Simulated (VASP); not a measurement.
## W: single point with LDA

Crystal: W.

```xyz
1
Lattice="0.0000 2.0300 1.9691 2.0300 0.0000 1.9691 2.0300 2.0300 0.0000" Properties=species:S:1:pos:R:3 pbc="T T T"
W     0.0000    0.0000    0.0000
```

This cell differs from its parent crystal: zz strain of -3 %.

```
Program                : VASP 6.6.1
Task                   : single point
Functional             : LDA
Potentials or basis    : VASP PAW LDA potentials, release 64 (W_sv)
Cutoff                 : 500 eV
k mesh                 : 14 × 14 × 14
Occupations            : fermi-dirac, width 0.05 eV
Spin                   : no spin polarisation
Dipole correction      : no
Further INCAR settings : ALGO = Normal; EDIFF = 1e-06; NBANDS = 13
```

The pressure is -8.5 GPa. The band gap on the k mesh is zero (bands 7 and 8 overlap by 4.21 eV).

Stress tensor (GPa, compression positive):
```
 -5.25   0.00   0.00
  0.00  -5.25   0.00
  0.00   0.00 -14.92
```

Levels at points of the mesh, in eV from the Fermi level:
```
           k point  band 5  band 6  band 7  band 8  band 9  band 10
(0.00, 0.00, 0.00)   -8.97   -0.73   -0.73   -0.34    2.23     2.81
(0.50, 0.00, 0.00)   -5.64   -1.07   -0.61    0.82    4.92     5.22
(0.50, 0.50, 0.00)   -5.55   -4.65    3.66    4.99    5.85     5.85
(0.50, 0.00, 0.50)   -5.58   -4.56    3.05    5.01    5.58     6.05
```

Run time: 30 s on 1 thread of Intel Xeon 8481C (shared host), peak memory 0.17 GiB.

Caveat: the cell differs from its parent crystal (zz strain of -3 %); the stress differs along the axes, from -15 to -5 GPa; spin-orbit coupling is left out, which moves the levels of the heavy elements.
